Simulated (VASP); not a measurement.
**Ta: single point with PBEsol**

Crystal: Ta.

```
Ta
1.0
    -3.30256   -3.30256    3.30256
    -3.30256    3.30256   -3.30256
     3.30256   -3.30256   -3.30256
Ta
8
Cartesian
  -1.6513 -1.6513 -1.5388
  0.0000 0.0000 -3.3026
  0.0000 -3.3026 0.0000
  1.6513 -1.6513 -1.6513
  -3.3026 0.0000 0.0000
  -1.6513 1.6513 -1.6513
  -1.6513 -1.6513 1.6513
  0.0000 0.0000 0.0000
```

This cell differs from its parent crystal: atom 1 (Ta) moved +0.113 Å along Cartesian [0 0 1].

```yaml
Program: VASP 6.6.1
Task: single point
Functional: PBEsol
Potentials_or_basis: VASP PAW PBE potentials, release 64 (Ta_pv)
Cutoff: 520 eV
k_mesh: 10 × 10 × 10
Occupations: gaussian, width 0.15 eV
Spin: no spin polarisation
Dipole_correction: no
Further_INCAR_settings: ALGO = Fast; EDIFF = 1e-06; NBANDS = 54
```

| Quantity | Value |
| --- | --- |
| Pressure | -3.4 GPa |
| Largest force | 1.120 eV/Å |
| Band gap on the k mesh | zero (bands 44 and 45 overlap by 2.52 eV) |

Forces in eV/Å, atoms in the order of the input:
```
Ta   0.000  0.000 -1.120
Ta  -0.092 -0.092  0.244
Ta   0.092 -0.092  0.244
Ta   0.000  0.000  0.144
Ta  -0.092  0.092  0.244
Ta   0.000  0.000  0.144
Ta   0.000  0.000 -0.143
Ta   0.092  0.092  0.244
```

Stress tensor (GPa, compression positive):
```
-3.37  0.00  0.00
 0.00 -3.37  0.00
 0.00  0.00 -3.47
```

Levels at points of the mesh, in eV from the Fermi level:
| k point | band 41 | band 42 | band 43 | band 44 | band 45 | band 46 | band 47 | band 48 |
| --- | --- | --- | --- | --- | --- | --- | --- | --- |
| (0.00, 0.00, 0.00) | 0.72 | 0.72 | 1.61 | 1.62 | 1.62 | 1.62 | 1.62 | 1.62 |
| (0.50, 0.00, 0.00) | -0.56 | -0.56 | -0.49 | -0.47 | -0.10 | -0.09 | 1.10 | 1.11 |
| (0.00, 0.50, 0.00) | -0.56 | -0.55 | -0.52 | -0.44 | -0.18 | 0.02 | 1.02 | 1.20 |
| (0.50, 0.50, 0.50) | -0.92 | -0.79 | 1.11 | 1.11 | 1.20 | 1.25 | 1.25 | 1.25 |

Wall time 27 min on 1 thread of AMD EPYC (Zen 3), with other jobs on the host, peak memory 0.65 GiB.

Caveat: the cell differs from its parent crystal (atom 1 (Ta) moved +0.113 Å along Cartesian [0 0 1]); the cell stands under tension; the PAW data sets were made with another functional, which shifts forces and pressure a little; spin-orbit coupling is left out, which moves the levels of the heavy elements.
